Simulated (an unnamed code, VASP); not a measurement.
# One calculation of SiO2, two programs

```
Si O
1.0
     4.86818    0.00000    0.00000
    -2.43409    4.21597    0.00000
     0.00000    0.00000    5.36669
Si O
3 6
Cartesian
  2.6046 0.0000 1.7889
  -1.3023 2.2557 3.5778
  1.1318 1.9603 0.0000
  -0.3414 1.7337 4.7634
  1.1033 3.0534 1.1856
  -0.7619 3.6448 2.9745
  1.6722 0.5712 0.6033
  2.0927 2.4822 4.1811
  3.5374 1.1626 2.3922
```

Alike in both runs: functional LDA; k mesh 6 × 6 × 4; occupations gaussian, width 0.02 eV; no spin polarisation.

The unnamed code relaxed the structure, and its values are those at the end. VASP's run is a single point on that final structure, the one shown.

|  | VASP | unnamed code |
| --- | --- | --- |
| version | VASP 6.6.1 | unnamed code |
| potentials or method | VASP PAW LDA potentials, release 64 (Si, O), cutoff 520 eV | scalar-relativistic, plane waves, PAW |
| valence electrons in the cell | 48 | 48 |

VASP gave:

| Item | Value |
| --- | --- |
| gap on the k mesh at the Fermi level (eV) | 5.83 |
| least direct gap on the mesh (eV) | 6.12 |
| pressure (GPa) | 0.7 |
| rms of the force components (eV/Å) | 0.016 |

Problem. What did the unnamed code give for the same quantities?

Solution. gap on the k mesh at the Fermi level (eV): 5.82; least direct gap on the mesh (eV): 6.12; pressure (GPa): 0.0; rms of the force components (eV/Å): 0.000.

LDA's correlation is that of Perdew and Zunger in VASP and of Perdew and Wang (1992) in the unnamed code.

Time and hardware:

- unnamed code: 11 s of wall time on 2 threads of an AMD EPYC 9R45 (Zen 5), started by `dft run input.yaml --threads 2 --pin off --max-ram 5120MiB --backend cpu --events-out ev --progress --plain --runs-dir out`.

Each time is that of a single run on a shared host, so it is rough. The unnamed code's time covers its whole relaxation, of 8 steps. The unnamed code was a development build. These times show the scale of the cost.
